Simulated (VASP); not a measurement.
# SnS2 (P-3m1) in VASP: notebook

SnS2 is run at these levels: r2SCAN, HSE06; tasks: single point.

Program: VASP 6.6.1. These are calculated values, not measurements. Logs are shortened: lines on timing, memory, paths and dates and some standing lists are left out, and cuts for length are marked.

## Step 1: The cell of the first run

Symmetry: P-3m1, No. 164, trigonal system. Conventional cell: a = 3.551 Å, b = 3.551 Å, c = 5.783 Å, α = 90.00°, β = 90.00°, γ = 120.00°. Within 3.3 Å of Sn (site symmetry -3m) lie 6 S at 2.54 Å. S (site symmetry 3m) has 3 Sn at 2.54 Å within 3.3 Å.

## Step 2: Single point, r2SCAN, non-collinear spin, zero start, spin-orbit coupling (strain -3.0%)

Contents of POSCAR:

```
SnS2
1.0
    3.5509321623      0.0000000000      0.0000000000
   -1.7754660812      3.0751974597      0.0000000000
    0.0000000000      0.0000000000      5.7829274312
Sn S
1 2
Direct
    0.0000000000      0.0000000000      0.0000000000
    0.3333333333      0.6666666667      0.2581193578
    0.6666666667      0.3333333333      0.7418806422
```

Contents of INCAR.step1:

```
SYSTEM = SnS2
PREC = Accurate
ENCUT = 550
ISMEAR = 0
SIGMA = 0.01
LREAL = .False.
LASPH = .True.
NELM = 200
MAGMOM = 0 0 0 0 0 0 0 0 0
LSORBIT = .True.
GGA_COMPAT = .False.
NBANDS = 39
GGA = PE
ALGO = Normal
EDIFF = 1E-5
LWAVE = .True.
LCHARG = .False.
```

Contents of INCAR.step2:

```
SYSTEM = SnS2
PREC = Accurate
ENCUT = 550
EDIFF = 1E-6
ISMEAR = 0
SIGMA = 0.01
LREAL = .False.
LASPH = .True.
NELM = 200
ALGO = Normal
ISIF = 2
LWAVE = .False.
LCHARG = .False.
MAGMOM = 0 0 0 0 0 0 0 0 0
LORBIT = 11
LSORBIT = .True.
GGA_COMPAT = .False.
LORBMOM = .True.
METAGGA = R2SCAN
LMIXTAU = .True.
NBANDS = 39
ISTART = 1
```

Contents of KPOINTS:

```
Automatic mesh
0
Gamma
  12 12 4
  0 0 0
```

Potentials or basis: VASP PAW PBE potentials, release 64 (Sn_d, S).

Run with:

```bash
cat potpaw_PBE.64/Sn_d/POTCAR potpaw_PBE.64/S/POTCAR > POTCAR
cp INCAR.step1 INCAR
mpirun -np 1 vasp_ncl > vasp.out
cp INCAR.step2 INCAR
mpirun -np 1 vasp_ncl > vasp.out
```

OUTCAR:

```text
SYSTEM = SnS2
   PREC = Accurate
   ENCUT = 550
   EDIFF = 1E-6
   ISMEAR = 0
   LREAL = .False.
   LASPH = .True.
   NELM = 200
   ISIF = 2
   LORBIT = 11
   LSORBIT = .True.
   METAGGA = R2SCAN
   ISTART = 1

 ion  position               nearest neighbor table
   1  0.000  0.000  0.000-   2 2.54   3 2.54   3 2.54   2 2.54   3 2.54   2 2.54
   2  0.333  0.667  0.258-   1 2.54   1 2.54   1 2.54
   3  0.667  0.333  0.742-   1 2.54   1 2.54   1 2.54

  LATTYP: Found a hexagonal cell.
 ALAT       =     3.5509321623
 C/A-ratio  =     1.6285660122

  Lattice vectors:

 A1 = (   3.5509321623,   0.0000000000,   0.0000000000)
 A2 = (  -1.7754660812,   3.0751974597,   0.0000000000)
 A3 = (   0.0000000000,   0.0000000000,   5.7829274312)

Analysis of symmetry for initial positions (statically):
=====================================================================
 Subroutine PRICEL returns:
 Original cell was already a primitive cell.

 Routine SETGRP: Setting up the symmetry group for a
 hexagonal supercell.

 Subroutine GETGRP returns: Found 12 space group operations
 (whereof 12 operations were pure point group operations)
 out of a pool of 24 trial point group operations.

The static configuration has the point symmetry D_3d.

Analysis of symmetry for dynamics (positions and initial velocities):
=====================================================================
 Subroutine PRICEL returns:
 Original cell was already a primitive cell.

 Routine SETGRP: Setting up the symmetry group for a
 hexagonal supercell.

 Subroutine GETGRP returns: Found 12 space group operations
 (whereof 12 operations were pure point group operations)
 out of a pool of 24 trial point group operations.

The dynamic configuration has the point symmetry D_3d.

Analysis of structural, dynamic, and magnetic symmetry:
=====================================================================
 Subroutine PRICEL returns:
 Original cell was already a primitive cell.

 Routine SETGRP: Setting up the symmetry group for a
 hexagonal supercell.

 Subroutine GETGRP returns: Found 12 space group operations
 (whereof 12 operations were pure point group operations)
 out of a pool of 24 trial point group operations.

The overall configuration has the point symmetry D_3d.

 Subroutine INISYM returns: Found 12 space group operations
 (whereof 12 operations are pure point group operations),
 and found     1 'primitive' translations

----------------------------------------------------------------------------------------

                                     Primitive cell

[... 1161 lines left out ...]
      1.77547      1.02507      4.29024        -0.000000     -0.000000      0.045661
 -----------------------------------------------------------------------------------
    total drift:                               -0.000000      0.000000      0.000000

  FREE ENERGIE OF THE ION-ELECTRON SYSTEM (eV)
  ---------------------------------------------------
  free  energy   TOTEN  =       -42.1323719872 eV

  energy  without entropy=      -42.1323719872  energy(sigma->0) =      -42.13237199

 orbital moment (x)

 # of ion     p       d       tot
 ----------------------------------------
  1        -0.000  -0.000  -0.000
  2        -0.000   0.000  -0.000
  3        -0.000   0.000  -0.000
 ----------------------------------------
           -0.000  -0.000  -0.000

 orbital moment (y)

 # of ion     p       d       tot
 ----------------------------------------
  1         0.000   0.000   0.000
  2         0.000   0.000   0.000
  3         0.000   0.000   0.000
 ----------------------------------------
            0.000   0.000   0.000

 orbital moment (z)

 # of ion     p       d       tot
 ----------------------------------------
  1         0.000   0.000   0.000
  2         0.000   0.000   0.000
  3         0.000   0.000   0.000
 ----------------------------------------
            0.000   0.000   0.000

 Spin-Orbit-Coupling matrix elements

 Ion:    1  E_soc:     -0.0817780
 l=   1
     0.0000000    -0.0077751    -0.0078853
    -0.0077751     0.0000000    -0.0077751
    -0.0078853    -0.0077751     0.0000000
 l=   2
     0.0000000    -0.0011587     0.0000000    -0.0011587    -0.0046879
    -0.0011587     0.0000000    -0.0034921    -0.0011464    -0.0011587
     0.0000000    -0.0034921     0.0000000    -0.0034921     0.0000000
    -0.0011587    -0.0011464    -0.0034921     0.0000000    -0.0011587
    -0.0046879    -0.0011587     0.0000000    -0.0011587     0.0000000
 l=   3
     0.0000000     0.0000000     0.0000000     0.0000000     0.0000000     0.0000000     0.0000000
     0.0000000     0.0000000     0.0000000     0.0000000     0.0000000     0.0000000     0.0000000
     0.0000000     0.0000000     0.0000000     0.0000000     0.0000000     0.0000000     0.0000000
     0.0000000     0.0000000     0.0000000     0.0000000     0.0000000     0.0000000     0.0000000
[... 29 lines left out ...]
 l=   2
     0.0000000     0.0000000     0.0000000     0.0000000     0.0000000
     0.0000000     0.0000000     0.0000000     0.0000000     0.0000000
     0.0000000     0.0000000     0.0000000     0.0000000     0.0000000
     0.0000000     0.0000000     0.0000000     0.0000000     0.0000000
     0.0000000     0.0000000     0.0000000     0.0000000     0.0000000
 l=   3
     0.0000000     0.0000000     0.0000000     0.0000000     0.0000000     0.0000000     0.0000000
     0.0000000     0.0000000     0.0000000     0.0000000     0.0000000     0.0000000     0.0000000
     0.0000000     0.0000000     0.0000000     0.0000000     0.0000000     0.0000000     0.0000000
     0.0000000     0.0000000     0.0000000     0.0000000     0.0000000     0.0000000     0.0000000
     0.0000000     0.0000000     0.0000000     0.0000000     0.0000000     0.0000000     0.0000000
     0.0000000     0.0000000     0.0000000     0.0000000     0.0000000     0.0000000     0.0000000
     0.0000000     0.0000000     0.0000000     0.0000000     0.0000000     0.0000000     0.0000000

 total charge

# of ion       s       p       d       tot
------------------------------------------
    1        0.978   1.130  10.184  12.292
    2        1.356   2.385   0.000   3.741
    3        1.356   2.385   0.000   3.741
--------------------------------------------------
tot          3.689   5.900  10.184  19.773

 magnetization (x)

# of ion       s       p       d       tot
------------------------------------------
    1       -0.000   0.000   0.000  -0.000
    2       -0.000   0.000   0.000  -0.000
    3       -0.000   0.000   0.000  -0.000
--------------------------------------------------
tot         -0.000   0.000   0.000  -0.000

 magnetization (y)

# of ion       s       p       d       tot
------------------------------------------
    1        0.000   0.000  -0.000   0.000
    2        0.000   0.000   0.000   0.000
    3        0.000   0.000   0.000   0.000
--------------------------------------------------
tot          0.000   0.000  -0.000   0.000

 magnetization (z)

# of ion       s       p       d       tot
------------------------------------------
    1       -0.000   0.000  -0.000  -0.000
    2        0.000   0.000   0.000   0.000
    3        0.000   0.000   0.000   0.000
--------------------------------------------------
tot         -0.000   0.000  -0.000  -0.000
```

It took 69 min on 1 thread of Oxide Virtual Turin-like, shared host; peak memory 0.53 GiB.

Results:

```
Free energy                                           : -42.1324 eV
Pressure                                              : 6.2 GPa
Largest force                                         : 0.046 eV/Å
Net moment                                            : 0.00 μB per cell
Valence electrons inside the program's atomic spheres : Sn 12.29; S 3.74
```

Forces in eV/Å, atoms in the order of the input:
```
Sn   0.000  0.000  0.000
S    0.000  0.000 -0.046
S    0.000  0.000  0.046
```

Moments on the atoms (μB; x, y, z):
```
Sn  0.00 0.00 0.00
S   0.00 0.00 0.00
S   0.00 0.00 0.00
```

Caveat: the cell differs from its parent crystal (strain -3.0%); the cell stands under pressure; the PAW data sets were made with another functional, which shifts forces and pressure a little.

## Step 3: Single point, HSE06 (strain +1.0%)

Contents of POSCAR:

```
SnS2
1.0
    3.6973623546      0.0000000000      0.0000000000
   -1.8486811773      3.2020097261      0.0000000000
    0.0000000000      0.0000000000      6.0213986655
Sn S
1 2
Direct
    0.0000000000      0.0000000000      0.0000000000
    0.3333333333      0.6666666667      0.2414657988
    0.6666666667      0.3333333333      0.7585342012
```

Contents of INCAR.step1:

```
SYSTEM = SnS2
PREC = Accurate
ENCUT = 400
EDIFF = 1E-5
ISMEAR = 0
SIGMA = 0.01
LREAL = .FALSE.
LASPH = .TRUE.
NELM = 120
ALGO = Normal
ISIF = 2
LWAVE = .TRUE.
LCHARG = .FALSE.
NBANDS = 20
GGA = PE
GGA_COMPAT = .FALSE.
KPAR = 4
```

Contents of INCAR.step2:

```
SYSTEM = SnS2
PREC = Accurate
ENCUT = 400
EDIFF = 1E-6
ISMEAR = 0
SIGMA = 0.01
LREAL = .FALSE.
LASPH = .TRUE.
NELM = 120
ALGO = Normal
ISIF = 2
LWAVE = .FALSE.
LCHARG = .FALSE.
GGA = PE
LHFCALC = .TRUE.
HFSCREEN = 0.2079
PRECFOCK = Normal
NBANDS = 20
ISTART = 1
GGA_COMPAT = .FALSE.
KPAR = 4
```

Contents of KPOINTS:

```
Automatic mesh
0
G
  6 6 4
  0 0 0
```

Potentials or basis: VASP PAW PBE potentials, release 64 (Sn_d, S).

Run with:

```bash
cat potpaw_PBE.64/Sn_d/POTCAR potpaw_PBE.64/S/POTCAR > POTCAR
cp INCAR.step1 INCAR
mpirun -np 4 vasp_std > vasp.out
cp INCAR.step2 INCAR
mpirun -np 4 vasp_std > vasp.out
```

It took 27 min on 4 MPI ranks of Oxide Virtual Turin-like, shared host; peak memory 0.25 GiB.

It converged, with:

```yaml
Free_energy: -16.1924 eV
Pressure: -1.6 GPa
Largest_force: 0.277 eV/Å
Band_gap_on_the_k_mesh: 2.36 eV (least direct gap 2.73 eV)
```

Forces on the atoms (eV/Å):
```
Sn   0.000  0.000  0.000
S    0.000  0.000 -0.277
S    0.000  0.000  0.277
```

Stress tensor (GPa, compression positive):
```
-2.00  0.00  0.00
 0.00 -2.00  0.00
 0.00  0.00 -0.65
```

Levels at points of the mesh, in eV from the valence-band top:
| k point | band 10 | band 11 | band 12 | band 13 | band 14 | band 15 | band 16 | band 17 |
| --- | --- | --- | --- | --- | --- | --- | --- | --- |
| (0.00, 0.00, 0.00) | -0.66 | -0.31 | -0.31 | 0.00 | 2.79 | 4.56 | 6.47 | 6.47 |
| (0.50, 0.00, 0.00) | -2.67 | -2.66 | -0.82 | -0.24 | 2.51 | 5.56 | 7.17 | 7.45 |
| (0.00, 0.00, 0.50) | -0.73 | -0.73 | -0.20 | -0.20 | 3.84 | 4.62 | 6.25 | 6.25 |
| (0.50, 0.00, 0.50) | -2.53 | -1.86 | -0.64 | -0.51 | 2.39 | 5.80 | 6.86 | 7.53 |

Caveat: the cell differs from its parent crystal (strain +1.0%); the PAW data sets were made with another functional, which shifts forces and pressure a little; spin-orbit coupling is left out, which moves the levels of the heavy elements; this functional lacks dispersion, which binds layers or chains, so the pressure and a relaxed spacing across them are unreliable.
